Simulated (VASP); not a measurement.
A run of VASP 6.6.1 is set up as follows.

The input INCAR:

```
ALGO = Normal
EDIFF = 1E-6
ENCUT = 500
GGA = PE
GGA_COMPAT = F
ISIF = 2
ISMEAR = 0
LASPH = T
LCHARG = F
LREAL = F
LWAVE = F
NBANDS = 31
NELM = 120
PREC = Accurate
SIGMA = 0.2
```

Contents of KPOINTS:

```
k-points
0
Gamma
  3 3 3
```

The input POSCAR:

```
Si7Mo
1.0
    6.7176160399      0.0000000000      0.0000000000
    0.0000000000      6.7176160399      0.0000000000
    0.0000000000      0.0000000000      6.7176160399
Si Mo
7 1
Direct
    0.6631259961      0.0000000000      0.0000000000
    0.3368740039      0.0000000000      0.0000000000
    0.0000000000      0.6631259961      0.0000000000
    0.0000000000      0.3368740039      0.0000000000
    0.0000000000      0.0000000000      0.6631259961
    0.0000000000      0.0000000000      0.3368740039
    0.0000000000      0.0000000000      0.0000000000
    0.5000000000      0.5000000000      0.5000000000
```

Potentials or basis: VASP PAW PBE potentials, release 64 (Si, Mo_sv).

Launch:

```sh
$ cat potpaw_PBE.64/Si/POTCAR potpaw_PBE.64/Mo_sv/POTCAR > POTCAR
$ mpirun -np 1 vasp_std > vasp.out
```

**Question.** Predict the largest force.

**Answer.** 0.018 eV/Å.

**Question.** Predict the band gap on the k mesh.

**Answer.** Zero (bands 21 and 22 overlap by 0.12 eV).

Forces in eV/Å, atoms in the order of the input:
```
Si  -0.018  0.000  0.000
Si   0.018  0.000  0.000
Si   0.000 -0.018  0.000
Si   0.000  0.018  0.000
Si   0.000  0.000 -0.018
Si   0.000  0.000  0.018
Si   0.000  0.000  0.000
Mo   0.000  0.000  0.000
```

Cost: the PBE single point behind this (8 atoms in its input) needed 1.7 min of wall time on one MPI rank of Intel Xeon 8481C. The host was shared with other jobs, which can slow a run.
